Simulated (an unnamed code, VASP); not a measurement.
## BC5 in VASP and in the unnamed code

Contents of INCAR:

```
PREC = Accurate
ENCUT = 600
EDIFF = 1E-6
ISMEAR = 0
SIGMA = 0.1
LREAL = False
LASPH = True
NELM = 60
ALGO = Normal
ISIF = 3
LWAVE = False
LCHARG = False
GGA = PE
IBRION = 2
NSW = 90
EDIFFG = -0.04
```

The input KPOINTS:

```
Automatic mesh
0
Gamma
  6 6 6
```

POSCAR

```
BC5
1.0
    0.0000000000      2.6404573900      2.6404573900
    2.6404573900      0.0000000000      2.6404573900
    2.6404573900      2.6404573900      0.0000000000
B C
1 5
Direct
    0.2500000000      0.2500000000      0.2500000000
    0.5000000000      0.5000000000      0.5000000000
    0.8727480400      0.8727480400      0.8727480400
    0.8727480400      0.8727480400      0.3817558700
    0.8727480400      0.3817558700      0.8727480400
    0.3817558700      0.8727480400      0.8727480400
```

Input for the unnamed code:

```yaml
crystal:
  lattice:
    - [0.0, 2.64045739, 2.64045739]
    - [2.64045739, 0.0, 2.64045739]
    - [2.64045739, 2.64045739, 0.0]
  atoms:
    - { symbol: B, position: [0.25, 0.25, 0.25] }
    - { symbol: C, position: [0.5, 0.5, 0.5] }
    - { symbol: C, position: [0.87274804, 0.87274804, 0.87274804] }
    - { symbol: C, position: [0.87274804, 0.87274804, 0.38175587] }
    - { symbol: C, position: [0.87274804, 0.38175587, 0.87274804] }
    - { symbol: C, position: [0.38175587, 0.87274804, 0.87274804] }
basis:
  ecutwfc: 420
kpoints:
  mp_grid: { grid: [6, 6, 6] }
hamiltonian:
  xc: pbe
scf:
  occupations: { method: gaussian, width: 0.1 }
  lower_state_search: "off"
output:
  forces: true
  stress: true
  eigenvalues: true
relax:
  adjacent_minimum: "off"
  f_tol: 0.04
  max_steps: 70
  cell: { stress_tol: 0.4 }
```

Alike in both runs: task relaxation of cell and atoms; functional PBE; k mesh 6 × 6 × 6; occupations gaussian, width 0.1 eV; no spin polarisation.

|  | VASP | unnamed code |
| --- | --- | --- |
| version | VASP 6.6.1 | unnamed code |
| potentials or method | VASP PAW PBE potentials, release 64 (B, C), cutoff 600 eV | scalar-relativistic, plane waves, PAW |
| valence electrons in the cell | 23 | 23 |

```tsv
	VASP	unnamed code	unnamed code less VASP
gap on the k mesh at the Fermi level, each at its own relaxed structure (eV)	none	none	-
relaxed volume (Å³/atom)	8.46	8.42	-0.040
relaxed cell length with the largest relative difference (Å)	4.156	4.150	-0.0066
```

A gap of «none» marks a metal or a gap that the smearing closes.

Noted on VASP's run: the volume moved by over 15 %; too few bands were computed for a metal, which touches its energy and stress.

Time and hardware:

|  | VASP | unnamed code |
| --- | --- | --- |
| wall time | not given | 15 s |
| run on | 1 core | 1 thread |
| processor | AMD EPYC 7R43 (Zen 3) | Arm Neoverse V2 |
| launch command | `mpirun -np 1 vasp_std > vasp.out` | `dft run input.yaml --threads 1 --pin off --max-ram 2048MiB --backend cpu --events-out ev --progress --plain --runs-dir out` |

Each time is that of a single run on a shared host, so it is rough. The unnamed code's time covers its whole relaxation, of 11 steps. The unnamed code was a development build. These times show the scale of the cost.
